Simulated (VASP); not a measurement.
**AgB2Pd3 (a cell with a defect): single point with LDA**

AgB2Pd3 (a cell with a defect):

```xyz
6
Lattice="4.8784 0.0180 0.0007 0.0197 5.3503 -0.0007 0.0004 -0.0004 3.2584" Properties=species:S:1:pos:R:3 pbc="T T T"
Pd    1.2436    1.8696    3.2054
Pd    3.6424    3.4811    3.1344
Pd    3.6277    0.7653    1.5514
Ag    1.1922    4.5205    1.7070
B     4.8900    5.3167    0.0068
B     2.5654    2.6866    1.5674
```

* Program: VASP 6.6.1
* Task: single point
* Functional: LDA
* Potentials or basis: VASP PAW LDA potentials, release 64 (Pd, Ag, B)
* Cutoff: 520 eV
* k mesh: 4 × 4 × 6, shifted
* Occupations: fermi-dirac, width 0.1 eV
* Spin: no spin polarisation
* Dipole correction: no
* k mesh for the DOS: 6 × 6 × 9
* Occupations for the DOS: tetrahedron
* Further INCAR settings: ALGO = Fast; EDIFF = 1e-07

```json
{
  "Valence electrons inside the program's atomic spheres": "Pd 9.37, 9.54, 9.44; Ag 9.97; B 1.68, 1.69"
}
```

Levels at points of the mesh, in eV from the Fermi level:
| k point | band 21 | band 22 | band 23 | band 24 | band 25 | band 26 | band 27 | band 28 |
| --- | --- | --- | --- | --- | --- | --- | --- | --- |
| (0.00, 0.00, 0.00) | -1.89 | -1.77 | -0.76 | 0.46 | 0.84 | 2.06 | 2.32 | 3.12 |
| (0.50, 0.00, 0.00) | -1.85 | -1.80 | -1.75 | -1.53 | 1.33 | 1.57 | 3.76 | 4.43 |
| (0.00, 0.50, 0.00) | -2.37 | -1.91 | -0.05 | 0.48 | 1.00 | 1.59 | 3.78 | 4.28 |
| (0.50, 0.50, 0.00) | -2.17 | -1.98 | -1.87 | -1.59 | 3.18 | 3.44 | 4.09 | 4.70 |

Run time: 3.3 min on 1 thread of AMD EPYC 9R45 (Zen 5) (shared host), peak memory 0.41 GiB.
